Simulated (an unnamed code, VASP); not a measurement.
**SiO2 in VASP and in the unnamed code**

```xyz
9
Lattice="4.4257 -0.7376 0.0000 -2.8517 4.2016 0.0000 0.0000 0.0000 5.4226" Properties=species:S:1:pos:R:3 pbc="T T T"
Si    2.0635   -0.3439    3.6151
Si   -1.3296    1.9590    1.8075
Si    0.8402    1.8489    0.0000
O     0.0416    1.5216    1.1931
O     0.1479    3.1931    4.8082
O    -1.4671    2.9509    3.0006
O     1.0349    0.8474    4.2295
O     2.1397    1.8412    0.6145
O     2.8252    0.0377    2.4220
```

Change from the starting cell: engineering shear strain xy -0.3000, equal normal strain along x and y -0.1000.

Alike in both runs: task single point; functional PBE; dispersion D3(BJ); k mesh 6 × 6 × 4; occupations gaussian, width 0.05 eV; no spin polarisation.

```csv
,VASP,unnamed code
version,VASP 6.6.1,unnamed code
potentials or method,"VASP PAW PBE potentials, release 64 (Si, O)","scalar-relativistic, plane waves, PAW"
plane-wave cutoff (eV),600,520
valence electrons in the cell,48,48
```

|  | VASP | unnamed code | unnamed code less VASP |
| --- | --- | --- | --- |
| gap on the k mesh at the Fermi level (eV) | 5.86 | 5.86 | +0.002 |
| least direct gap on the mesh (eV) | 6.41 | 6.41 | +0.001 |
| pressure (GPa) | 78.6 | 79.8 | +1.17 |
| traceless stress, the component that is largest in VASP (GPa) | 59.42 | 60.09 | +0.669 |
| rms of the force components (eV/Å) | 8.842 | 9.058 | +0.2160 |

Atom by atom the forces differ by 0.244 eV/Å (rms over components). Both programs put the cell under a high pressure, so it lies far from rest at this level.

Noted on VASP's run: the cell as given lies far from equilibrium.

Run times:

|  | VASP | unnamed code |
| --- | --- | --- |
| wall time | not given | 36 s |
| run on | 1 core | 2 threads |
| processor | virtual AMD Turin | Arm Neoverse N1 |
| launch command | `mpirun -np 1 vasp_std > vasp.out` | `dft run input.yaml --threads 2 --pin off --max-ram 4096MiB --backend cpu --events-out ev --progress --plain --runs-dir out` |

Each time is that of a single run on a host shared with other jobs, which can slow it. A run may also have computed things that aren't shown. The unnamed code was a development build. These times show the scale of the cost.
